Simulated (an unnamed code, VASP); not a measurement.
## One calculation of CdPtC6N6, two programs

File INCAR:

```
PREC = Accurate
ENCUT = 520
EDIFF = 1E-6
ISMEAR = -1
SIGMA = 0.05
LREAL = F
LASPH = T
NELM = 100
ALGO = Normal
ISIF = 2
LWAVE = F
LCHARG = F
GGA = PE
IBRION = 2
NSW = 80
EDIFFG = -0.02
KPAR = 2
```

KPOINTS

```
regular mesh
0
Gamma
  5 5 5
```

The input POSCAR:

```
CdPtC6N6
1.0
    0.0000000000      5.4645000000      5.4645000000
    5.4645000000      0.0000000000      5.4645000000
    5.4645000000      5.4645000000      0.0000000000
Cd Pt C N
1 1 6 6
Direct
    0.5000000000      0.5000000000      0.5000000000
    0.0000000000      0.0000000000      0.0000000000
    0.1855000000      0.1855000000      0.8145000000
    0.8145000000      0.8145000000      0.1855000000
    0.8145000000      0.1855000000      0.1855000000
    0.1855000000      0.8145000000      0.8145000000
    0.1855000000      0.8145000000      0.1855000000
    0.8145000000      0.1855000000      0.8145000000
    0.2854000000      0.2854000000      0.7146000000
    0.7146000000      0.7146000000      0.2854000000
    0.7146000000      0.2854000000      0.2854000000
    0.2854000000      0.7146000000      0.7146000000
    0.2854000000      0.7146000000      0.2854000000
    0.7146000000      0.2854000000      0.7146000000
```

Input for the unnamed code:

```yaml
crystal:
  lattice:
    - [0.0, 5.4645, 5.4645]
    - [5.4645, 0.0, 5.4645]
    - [5.4645, 5.4645, 0.0]
  atoms:
    - { symbol: Cd, position: [0.5, 0.5, 0.5] }
    - { symbol: Pt, position: [0.0, 0.0, 0.0] }
    - { symbol: C, position: [0.1855, 0.1855, 0.8145] }
    - { symbol: C, position: [0.8145, 0.8145, 0.1855] }
    - { symbol: C, position: [0.8145, 0.1855, 0.1855] }
    - { symbol: C, position: [0.1855, 0.8145, 0.8145] }
    - { symbol: C, position: [0.1855, 0.8145, 0.1855] }
    - { symbol: C, position: [0.8145, 0.1855, 0.8145] }
    - { symbol: "N", position: [0.2854, 0.2854, 0.7146] }
    - { symbol: "N", position: [0.7146, 0.7146, 0.2854] }
    - { symbol: "N", position: [0.7146, 0.2854, 0.2854] }
    - { symbol: "N", position: [0.2854, 0.7146, 0.7146] }
    - { symbol: "N", position: [0.2854, 0.7146, 0.2854] }
    - { symbol: "N", position: [0.7146, 0.2854, 0.7146] }
kpoints:
  mp_grid: { grid: [5, 5, 5] }
scf:
  occupations: { method: fermi_dirac, width: 0.05 }
hamiltonian:
  xc: pbe
  pseudopotentials: { kind: paw }
output:
  forces: true
  stress: true
  populations: true
  efg:
    quadrupole_moments_barn: { "N": 0.02044 }
    contact_densities: true
relax:
  f_tol: 0.02
  max_steps: 60
```

Alike in both runs: task relaxation of the atoms; functional PBE; k mesh 5 × 5 × 5; occupations fermi-dirac, width 0.05 eV; no spin polarisation.

|  | VASP | unnamed code |
| --- | --- | --- |
| version | VASP 6.6.1 | unnamed code |
| potentials or method | VASP PAW PBE potentials, release 64 (Cd, Pt, C, N) | plane-wave PAW, scalar-relativistic |
| plane-wave cutoff (eV) | 520 | 420 |
| valence electrons in the cell | 76 | 92 |

|  | VASP | unnamed code | unnamed code less VASP |
| --- | --- | --- | --- |
| gap on the k mesh at the Fermi level, each at its own relaxed structure (eV) | 5.35 | 5.38 | +0.027 |

VASP's potentials hold 76 valence electrons a cell and the unnamed code's 92, so a difference there can come from the potentials and not from the codes. The unnamed code's warnings: stress scf threshold loose.

Neither program's run includes spin-orbit coupling. Noted on VASP's run: the standard files for N, O and F lose accuracy on very short bonds.

How long it took:

|  | unnamed code | VASP |
| --- | --- | --- |
| wall time | 34 s | not given |
| run on | 1 thread | 2 cores (one MPI rank each) |
| processor | Arm Neoverse V2 | Intel Xeon Platinum 8488C (Sapphire Rapids) |
| launch command | `dft run input.yaml --threads 1 --pin off --max-ram 3072MiB --backend cpu --events-out ev --progress --plain --runs-dir out` | `mpirun -np 2 vasp_std > vasp.out` |

Each run was timed once on a host shared with other jobs, which can slow it. The unnamed code's time covers its whole relaxation, of 4 steps. The unnamed code was a development build.
